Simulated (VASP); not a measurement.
A run of VASP 6.6.1 is set up as follows.

Contents of INCAR:

```
ALGO     = Normal         # electronic algorithm
EDIFF    = 1E-6           # SCF threshold, eV
ENCUT    = 500            # plane-wave cutoff, eV
GGA      = PE             # functional
GGA_COMPAT= False        
ISIF     = 2              # what is computed and relaxed
ISMEAR   = 0              # smearing method
LASPH    = True           # aspherical terms in the spheres
LCHARG   = False          # write CHGCAR
LREAL    = False          # projectors in reciprocal space
LWAVE    = False          # write WAVECAR
NBANDS   = 38             # bands
NELM     = 120            # most SCF steps
PREC     = Accurate       # precision mode
SIGMA    = 0.2            # smearing width, eV
```

File KPOINTS:

```
k-points
0
Gamma
  4 4 3
```

The input POSCAR:

```
Hf2ZrGe2
1.0
    2.8395016602     -4.6037307998      0.0000000000
    2.8395016602      4.6037307998      0.0000000000
    0.0000000000      0.0000000000      4.3463952552
Zr Hf Ge
1 2 2
Direct
    0.5000000000      0.5000000000      0.5000000000
    0.1675590418      0.8324409582      0.5000000000
    0.8324409582      0.1675590418      0.5000000000
    0.0000000000      0.5000000000      0.0000000000
    0.5000000000      0.0000000000      0.0000000000
```

Potentials or basis: VASP PAW PBE potentials, release 64 (Zr_sv, Hf_pv, Ge_d).

The run is started by

```console
$ cat potpaw_PBE.64/Zr_sv/POTCAR potpaw_PBE.64/Hf_pv/POTCAR potpaw_PBE.64/Ge_d/POTCAR > POTCAR
$ mpirun -np 1 vasp_std > vasp.out
```

Q: Estimate the pressure.

A: -0.3 GPa.

Q: What does it give for the largest force?

A: 0.016 eV/Å.

Q: Predict the band gap on the k mesh.

A: Zero (bands 30 and 31 overlap by 0.72 eV).

Stress tensor (GPa, compression positive):
```
-0.24  0.00  0.00
 0.00 -0.26  0.00
 0.00  0.00 -0.34
```

Caveat: the k points lie up to 0.48 Å⁻¹ apart, too coarse for converged energies and pressures of a metal; spin-orbit coupling is left out, which moves the levels of the heavy elements.

The PBE single point behind this (5 atoms in its input) took 42 s of wall time on one MPI rank of Intel Xeon (Emerald Rapids). The host was shared, so the time is rough.
